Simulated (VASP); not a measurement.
# AlP (R3m) in VASP: further runs

Runs on AlP. Level: LDA. Tasks: single point.

Everything below comes from runs of VASP 6.6.1. Logs are shortened: lines on timing, memory, paths and dates and some standing lists are left out, and cuts for length are marked.

### Step 1. The cell of the first run

The structure is trigonal, space group R3m (No. 160). The conventional cell has a = 3.842 Å, b = 3.842 Å, c = 9.412 Å, α = 90.00°, β = 90.00°, γ = 120.00°. Al (site symmetry 3m) has 4 P at 2.35 to 2.37 Å within 3.1 Å. P (site symmetry 3m) has 4 Al at 2.35 to 2.37 Å within 3.1 Å.

### Step 2. Single point, LDA (atom 1 moved by [0.01, 0.01, 0.01] A)

INCAR reads:

```
SYSTEM = AlP
PREC     = Accurate       ! precision mode
ENCUT    = 500            ! plane-wave cutoff, eV
EDIFF    = 1E-6           ! SCF threshold, eV
ISMEAR   = 0              ! smearing method
SIGMA    = 0.01           ! smearing width, eV
LREAL    = .False.        ! projectors in reciprocal space
LASPH    = .True.         ! aspherical terms in the spheres
NELM     = 120            ! most SCF steps
ALGO     = Normal         ! electronic algorithm
ISIF     = 2              ! what is computed and relaxed
LWAVE    = .False.        ! write WAVECAR
LCHARG   = .False.        ! write CHGCAR
GGA      = CA             ! functional
NBANDS   = 11             ! bands
GGA_COMPAT= .False.
```

KPOINTS reads:

```
regular mesh
0
Gamma
  8 8 8
  0 0 0
```

POSCAR reads:

```
AlP
1.0
    0.0000000000      2.7169259382      2.7169259382
    2.7169259382      0.0000000000      2.7169259382
    2.7169259382      2.7169259382      0.0000000000
Al P
1 1
Direct
    0.0018403152      0.0018403152      0.0018403152
    0.7500000000      0.7500000000      0.7500000000
```

Potentials or basis: VASP PAW LDA potentials, release 64 (Al, P).

The run is started by

```console
$ cat potpaw_LDA.64/Al/POTCAR potpaw_LDA.64/P/POTCAR > POTCAR
$ mpirun -np 1 vasp_std > vasp.out
```

OUTCAR:

```text
SYSTEM = AlP
   PREC = Accurate
   ENCUT = 500
   EDIFF = 1E-6
   ISMEAR = 0
   LREAL = .False.
   LASPH = .True.
   NELM = 120
   ISIF = 2
   GGA = CA

 ion  position               nearest neighbor table
   1  0.002  0.002  0.002-   2 2.35   2 2.35   2 2.35   2 2.37
   2  0.750  0.750  0.750-   1 2.35   1 2.35   1 2.35   1 2.37

  LATTYP: Found a face centered cubic cell.
 ALAT       =     5.4338518764

  Lattice vectors:

 A1 = (   0.0000000000,   2.7169259382,   2.7169259382)
 A2 = (   2.7169259382,   0.0000000000,   2.7169259382)
 A3 = (   2.7169259382,   2.7169259382,   0.0000000000)

Analysis of symmetry for initial positions (statically):
=====================================================================
 Subroutine PRICEL returns:
 Original cell was already a primitive cell.

 Routine SETGRP: Setting up the symmetry group for a
 face centered cubic supercell.

 Subroutine GETGRP returns: Found  6 space group operations
 (whereof  6 operations were pure point group operations)
 out of a pool of 48 trial point group operations.

The static configuration has the point symmetry C_3v.

Analysis of symmetry for dynamics (positions and initial velocities):
=====================================================================
 Subroutine PRICEL returns:
 Original cell was already a primitive cell.

 Routine SETGRP: Setting up the symmetry group for a
 face centered cubic supercell.

 Subroutine GETGRP returns: Found  6 space group operations
 (whereof  6 operations were pure point group operations)
 out of a pool of 48 trial point group operations.

The dynamic configuration has the point symmetry C_3v.

 Subroutine INISYM returns: Found  6 space group operations
 (whereof  6 operations are pure point group operations),
 and found     1 'primitive' translations

----------------------------------------------------------------------------------------

                                     Primitive cell

  volume of cell :      40.1110

  direct lattice vectors                    reciprocal lattice vectors
     0.000000000  2.716925938  2.716925938    -0.184031516  0.184031516  0.184031516
     2.716925938  0.000000000  2.716925938     0.184031516 -0.184031516  0.184031516
     2.716925938  2.716925938  0.000000000     0.184031516  0.184031516 -0.184031516

  length of vectors
     3.842313510  3.842313510  3.842313510     0.318751936  0.318751936  0.318751936

  position of ions in fractional coordinates (direct lattice)
     0.001840315  0.001840315  0.001840315
     0.750000000  0.750000000  0.750000000

  ion indices of the primitive-cell ions
   primitive index   ion index
                 1           1
                 2           2

----------------------------------------------------------------------------------------

 KPOINTS: regular mesh

Automatic generation of k-mesh.
 Grid dimensions read from file:
 generate k-points for:    8    8    8

 Generating k-lattice:

  Cartesian coordinates                     Fractional coordinates (reciprocal lattice)
    -0.023003940  0.023003940  0.023003940     0.125000000  0.000000000  0.000000000
     0.023003940 -0.023003940  0.023003940     0.000000000  0.125000000  0.000000000
     0.023003940  0.023003940 -0.023003940     0.000000000  0.000000000  0.125000000

  Length of vectors
     0.039843992  0.039843992  0.039843992

  Shift w.r.t. Gamma in fractional coordinates (k-lattice)
     0.000000000  0.000000000  0.000000000

 Subroutine IBZKPT returns following result:
 ===========================================

 Found     65 irreducible k-points:

 Following reciprocal coordinates:
            Coordinates               Weight
  0.000000  0.000000  0.000000      1.000000
  0.125000  0.000000  0.000000      6.000000
  0.125000  0.125000  0.125000      2.000000
  0.250000  0.000000  0.000000      6.000000
  0.250000  0.250000  0.250000      2.000000
  0.375000  0.000000  0.000000      6.000000
[... 16 lines left out ...]
 -0.250000  0.125000  0.000000     12.000000
  0.125000  0.125000  0.375000      6.000000
 [... further k-points ...]
   k-points           NKPTS =     65   k-points in BZ     NKDIM =     65   number of bands    NBANDS=     11
   number of dos      NEDOS =    301   number of ions     NIONS =      2
   total plane-waves  NPLWV =  21952
   dimension x,y,z NGX =    28 NGY =   28 NGZ =   28
   dimension x,y,z NGXF=    56 NGYF=   56 NGZF=   56
   ions per type =               1   1
   NGX,Y,Z   is equivalent  to a cutoff of  12.11, 12.11, 12.11 a.u.
   NGXF,Y,Z  is equivalent  to a cutoff of  24.23, 24.23, 24.23 a.u.
 SYSTEM =  AlP
   PREC   = accura    normal or accurate (medium, high low for compatibility)
   ISTART =      0    job   : 0-new  1-cont  2-samecut
   ICHARG =      2    charge: 1-file 2-atom 10-const
   ISPIN  =      1    spin polarized calculation?
   LNONCOLLINEAR =      F non collinear calculations
   LSORBIT =      F    spin-orbit coupling
   LASPH  =      T    aspherical Exc in radial PAW
   ENCUT  =  500.0 eV  36.75 Ry    6.06 a.u.   7.01  7.01  7.01*2*pi/ulx,y,z
   NELM   =    120;   NELMIN=  2; NELMDL= -5     # of ELM steps
   EDIFF  = 0.1E-05   stopping-criterion for ELM
   LREAL  =      F    real-space projection
   EDIFFG = 0.1E-04   stopping-criterion for IOM
   NSW    =      0    number of steps for IOM
   IBRION =     -1    ionic relax: 0-MD 1-quasi-New 2-CG
   NFREE  =      0    steps in history (QN), initial steepest desc. (CG)
   ISIF   =      2    stress and relaxation
   ISYM   =      2    0-nonsym 1-usesym 2-fastsym
   POTIM  = 0.5000    time-step for ionic-motion
   TEBEG  =    0.0;   TEEND  =   0.0 temperature during run
   PSTRESS=    0.0 pullay stress
   NELECT =       8.0000    total number of electrons
   NUPDOWN=      -1.0000    fix difference up-down
   EMIN   =  10.00;   EMAX   =-10.00  energy-range for DOS
   EFERMI =   0.00;   METHOD = LEGACY
   ISMEAR =     0;   SIGMA  =   0.01  broadening in eV -4-tet -1-fermi 0-gaus
   EFERMI_NEDOS =   21; number of points for ismear=-14 and -15
   IALGO  =     38    algorithm
   IMIX   =      4    mixing-type and parameters
     AMIX     =   0.40;   BMIX     =  1.00
     AMIX_MAG =   1.60;   BMIX_MAG =  1.00
  volume/ion in A,a.u.               =      20.06       135.34
  Fermi-wavevector in a.u.,A,eV,Ry     =   0.956497  1.807518 12.447791  0.914887
  Thomas-Fermi vector in A             =   2.085431
   LORBIT       =      0    0 simple, 1 ext, 2 COOP (PROOUT), +10 PAW based schemes
   GGA     = CA    functional components
   LHFCALC =     F    Hartree Fock is set to
   AEXX    =    0.0000 exact exchange contribution
   IVDW    =     0    specifies the selected vdW correction
   LEPSILON=     F    determine dielectric tensor
   LRPA    =     F    only Hartree local field effects (RPA)
 non-spin polarized calculation
 Gauss-broadening in eV      SIGMA  =   0.01
  energy-cutoff  :      500.00
  volume of cell :       40.11
 maximum number of plane-waves:      1036
   NGX = 13   NGY = 13   NGZ = 13

 number of electron       8.0000000 magnetization

 Free energy of the ion-electron system (eV)
  ---------------------------------------------------
  ext. energy  EPLUGINS =         0.00000000
  ---------------------------------------------------
  free energy    TOTEN  =       -11.41073420 eV

  energy without entropy =      -11.41073420  energy(sigma->0) =      -11.41073420

 E-fermi :   4.6815     XC(G=0):  -9.5037

 val. band max:        4.6388567989   @ k =   0.0000   0.0000   0.0000
 cond. band min:       5.9968630073   @ k =   0.5000   0.5000   0.0000
 fundamental gap:      1.3580062083
 Fermi energy:         4.6814802865

 k-point     1 :       0.0000    0.0000    0.0000
  band No.  band energies     occupation
      1      -7.0050      2.00000
      2       4.5558      2.00000
      3       4.5558      2.00000
      4       4.6389      2.00000
      5       7.8250      0.00000
      6       9.0566      0.00000
      7       9.0859      0.00000
      8       9.0859      0.00000
      9      13.4131      0.00000
     10      13.4131      0.00000
     11      14.6680      0.00000

 k-point     2 :       0.1250    0.0000    0.0000
  band No.  band energies     occupation
      1      -6.8285      2.00000
      2       3.3172      2.00000
      3       4.4034      2.00000
      4       4.4766      2.00000
      5       8.2318      0.00000
      6       9.3440      0.00000
      7       9.3834      0.00000
      8       9.6164      0.00000
      9      12.8885      0.00000
     10      12.8931      0.00000
     11      15.3118      0.00000

 k-point     3 :       0.1250    0.1250    0.1250
  band No.  band energies     occupation
      1      -6.8294      2.00000
      2       3.3749      2.00000
      3       4.4067      2.00000
      4       4.4067      2.00000
      5       8.2205      0.00000
      6       9.3640      0.00000
      7       9.3640      0.00000
      8       9.6197      0.00000
      9      12.9110      0.00000
     10      12.9110      0.00000
     11      15.3229      0.00000

 k-point     4 :       0.2500    0.0000    0.0000
  band No.  band energies     occupation
      1      -6.3305      2.00000
      2       1.3350      2.00000
      3       4.1023      2.00000
      4       4.1742      2.00000
      5       7.8294      0.00000
      6       9.6387      0.00000
      7       9.7108      0.00000
      8      11.4517      0.00000
      9      12.8353      0.00000
     10      12.8688      0.00000
     11      14.7858      0.00000
[... 239 lines left out ...]
 k-point    22 :      -0.3750    0.5000   -0.3750
  band No.  band energies     occupation
      1      -5.3492      2.00000
      2      -0.5544      2.00000
      3       2.7870      2.00000
      4       3.7470      2.00000
      5       8.0665      0.00000
      6       9.2679      0.00000
      7       9.7964      0.00000
      8      12.7513      0.00000
      9      13.8417      0.00000
     10      15.1680      0.00000
     11      16.7565      0.00000

 k-point    23 :      -0.2500    0.1250    0.0000
  band No.  band energies     occupation
      1      -5.9721      2.00000
      2       0.7395      2.00000
      3       2.9476      2.00000
      4       4.1556      2.00000
      5       8.4638      0.00000
      6       9.6342      0.00000
      7       9.8152      0.00000
      8      11.2991      0.00000
      9      12.1396      0.00000
     10      14.9381      0.00000
     11      15.9400      0.00000

 k-point    24 :       0.1250    0.1250    0.3750
  band No.  band energies     occupation
      1      -5.9746      2.00000
      2       0.7563      2.00000
      3       2.9751      2.00000
      4       4.1007      2.00000
      5       8.4565      0.00000
      6       9.6084      0.00000
      7       9.8695      0.00000
      8      11.2857      0.00000
      9      12.1146      0.00000
     10      14.9783      0.00000
     11      15.9461      0.00000

 [... further k-points ...]
[... 5 lines left out ...]
  --------------------------------------------------------------------------------------
  -------------------------------------------------------------------------------------
  Total        0.0166638      0.0166638      0.0166638     -0.0846509     -0.0846509     -0.0846509
  in kB        0.6656110      0.6656110      0.6656110     -3.3812615     -3.3812615     -3.3812615
  external PRESSURE =       0.6656110 kB  Pullay stress =       0.0000000 kB

 VOLUME and BASIS-vectors are now :
 -----------------------------------------------------------------------------
  energy-cutoff  :      500.00
  volume of cell :       40.11
      direct lattice vectors                 reciprocal lattice vectors
     0.000000000  2.716925938  2.716925938    -0.184031516  0.184031516  0.184031516
     2.716925938  0.000000000  2.716925938     0.184031516 -0.184031516  0.184031516
     2.716925938  2.716925938  0.000000000     0.184031516  0.184031516 -0.184031516

 POSITION                                       TOTAL-FORCE (eV/Angst)
 -----------------------------------------------------------------------------------
      0.01000      0.01000      0.01000        -0.099836     -0.099836     -0.099836
      4.07539      4.07539      4.07539         0.099836      0.099836      0.099836
 -----------------------------------------------------------------------------------
    total drift:                               -0.000001     -0.000001     -0.000001

  FREE ENERGIE OF THE ION-ELECTRON SYSTEM (eV)
  ---------------------------------------------------
  free  energy   TOTEN  =       -11.4107341991 eV

  energy  without entropy=      -11.4107341991  energy(sigma->0) =      -11.41073420
```

It took 19 s on 1 thread of Intel Xeon 8259CL, shared host; peak memory 0.15 GiB.

What came out:

- Free energy: -11.4107 eV
- Pressure: 0.1 GPa
- Largest force: 0.173 eV/Å
- Band gap on the k mesh: 1.36 eV (least direct gap 3.19 eV)

Forces on the atoms (eV/Å):
```
Al  -0.100 -0.100 -0.100
P    0.100  0.100  0.100
```

Caveat: the cell differs from its parent crystal (atom 1 moved by [0.01, 0.01, 0.01] A). A k mesh can miss the band edges.

(Part 1 of 2 ends here.)
